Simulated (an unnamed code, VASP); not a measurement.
Be3Rh4: VASP beside the unnamed code

```xyz
7
Lattice="4.4108 0.0000 0.0000 0.0000 4.4108 0.0000 0.0000 0.0000 4.4108" Properties=species:S:1:pos:R:3 pbc="T T T"
Be    2.2054    2.2054    0.0000
Be    0.0000    2.2054    2.2054
Be    2.2054    0.0000    2.2054
Rh    2.2054    2.2054    2.2054
Rh    2.2054    0.0000    0.0000
Rh    0.0000    2.2054    0.0000
Rh    0.0000    0.0000    2.2054
```

Change from the starting cell: species swapped into the W3N4 type (Pm-3m, No. 221).

Alike in both runs: functional PBE; k mesh 8 × 8 × 8; occupations gaussian, width 0.1 eV; no spin polarisation.

The unnamed code relaxed the structure, and its values are those at the end. VASP's run is a single point on that final structure, the one shown.

```csv
,VASP,unnamed code
version,VASP 6.6.1,unnamed code
potentials or method,"VASP PAW PBE potentials, release 64 (Be, Rh_pv)","scalar-relativistic, plane waves, PAW"
plane-wave cutoff (eV),520,420
valence electrons in the cell,66,74
```

VASP gave:

| Quantity | Value |
| --- | --- |
| gap on the k mesh at the Fermi level (eV) | none |
| pressure (GPa) | 0.2 |

Problem. What did the unnamed code give for the same quantities?

Solution. gap on the k mesh at the Fermi level (eV): none; pressure (GPa): 0.0.

A gap of «none» marks a metal or a gap that the smearing closes. The functional is the same, so the differences come from potentials, cutoffs and numerics. VASP's potentials hold 66 valence electrons a cell and the unnamed code's 74, so a difference there can come from the potentials and not from the codes.

Time and hardware:

|  | VASP | unnamed code |
| --- | --- | --- |
| wall time | not given | 24 s |
| run on | 1 core | 1 thread |
| processor | Intel Xeon Platinum 8488C (Sapphire Rapids) | Arm Neoverse V2 |
| launch command | `mpirun -np 1 vasp_std > vasp.out` | `dft run input.yaml --threads 1 --pin off --max-ram 2048MiB --backend cpu --events-out ev --progress --plain --runs-dir out` |

Each time is that of a single run on a shared host, so it is rough. The unnamed code's time covers its whole relaxation, of 3 steps. The unnamed code was a development build. These times show the scale of the cost.
